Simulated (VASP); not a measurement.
Set up this calculation in VASP 6.6.1, as the native input.

```yaml
Task: single point
Functional: r2SCAN
Potentials_or_basis: VASP PAW PBE potentials, release 64 (Sn_d, Se)
Cutoff: 520 eV
k_mesh: 12 × 12 × 1
Occupations: gaussian, width 0.01 eV
Spin: no spin polarisation
Dipole_correction: yes
Further_INCAR_settings: ALGO = Normal; EDIFF = 1e-07; NBANDS = 20
```

The system is SnSe2, a slab with vacuum.

```
CELL_PARAMETERS angstrom
3.91190 0.00000 0.00000
-1.95595 3.38780 0.00000
0.00000 0.00000 30.06503
ATOMIC_POSITIONS crystal
Sn 0.00000 0.00000 0.29935
Se 0.33333 0.66667 0.35087
Se 0.66667 0.33333 0.24783
```

This cell differs from its parent crystal: strain +2.0%.

One way to write it, as run:

POSCAR

```
SnSe2
1.0
    3.9118971866      0.0000000000      0.0000000000
   -1.9559485933      3.3878023406      0.0000000000
    0.0000000000      0.0000000000     30.0650267632
Sn Se
1 2
Direct
    0.0000000000      0.0000000000      0.2993511388
    0.3333333333      0.6666666667      0.3508675379
    0.6666666667      0.3333333333      0.2478347397
```

INCAR.step1

```
SYSTEM = SnSe2
  PREC = Accurate
  ENCUT = 520
  ISMEAR = 0
  SIGMA = 0.01
  LREAL = .False.
  LASPH = .True.
  NELM = 100
  LDIPOL = .True.
  IDIPOL = 3
  DIPOL = 0.5 0.5 0.299
  NBANDS = 20
  GGA = PE
  ALGO = Normal
  EDIFF = 1E-4
  LWAVE = .True.
  LCHARG = .False.
```

INCAR.step2

```
SYSTEM = SnSe2
  PREC = Accurate
  ENCUT = 520
  EDIFF = 1E-7
  ISMEAR = 0
  SIGMA = 0.01
  LREAL = .False.
  LASPH = .True.
  NELM = 100
  ALGO = Normal
  ISIF = 2
  LWAVE = .False.
  LCHARG = .False.
  LDIPOL = .True.
  IDIPOL = 3
  DIPOL = 0.5 0.5 0.299
  METAGGA = R2SCAN
  LMIXTAU = .True.
  NBANDS = 20
  ISTART = 1
```

KPOINTS

```
Automatic mesh
0
Gamma
  12 12 1
  0 0 0
```

Potentials or basis: VASP PAW PBE potentials, release 64 (Sn_d, Se).

Command:

```bash
$ cat potpaw_PBE.64/Sn_d/POTCAR potpaw_PBE.64/Se/POTCAR > POTCAR
$ cp INCAR.step1 INCAR
$ mpirun -np 1 vasp_std > vasp.out
$ cp INCAR.step2 INCAR
$ mpirun -np 1 vasp_std > vasp.out
```

Results of the run:

```yaml
Largest_force: 0.011 eV/Å
Band_gap_on_the_k_mesh: 1.20 eV (least direct gap 1.45 eV)
```

Caveat: the cell differs from its parent crystal (strain +2.0%); the PAW data sets were made with another functional, which shifts forces and pressure a little; spin-orbit coupling is left out, which moves the levels of the heavy elements.

Wall time 28 min on 1 thread of Intel(R) Xeon(R) Platinum 8375C CPU @ 2.90GHz (Ice Lake), with other jobs on the host, peak memory 0.61 GiB.
